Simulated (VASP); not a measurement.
Zn2S, 6 atoms in the cell. The typed cell holds 6 atoms: a = 5.266 Å, b = 5.266 Å, c = 3.818 Å, α = 90.00°, β = 90.00°, γ = 90.00°. The cell was generated, and may not be a known phase.

| Property | Result |
| --- | --- |
| Program | VASP 6.6.1 |
| Task | single point |
| Functional | PBE |
| Potentials or basis | VASP PAW PBE potentials, release 64 (Zn, S) |
| Cutoff | 500 eV |
| k mesh | 4 × 4 × 3 |
| Occupations | gaussian, width 0.2 eV |
| Spin | no spin polarisation |
| Dipole correction | no |
| Further INCAR settings | ALGO = Normal; EDIFF = 1e-06; NBANDS = 39 |

Potentials or basis: VASP PAW PBE potentials, release 64 (Zn, S).

Run with:

```sh
$ cat potpaw_PBE.64/Zn/POTCAR potpaw_PBE.64/S/POTCAR > POTCAR
$ mpirun -np 1 vasp_std > vasp.out
```

Hardware: 1 thread of Intel Xeon 8259CL (shared host).

Task: Estimate the wall time of this run.

Result: Wall time 43 s on 1 thread of Intel Xeon 8259CL (shared host), peak memory 0.21 GiB. Counts: scf iterations 13, k points 12.
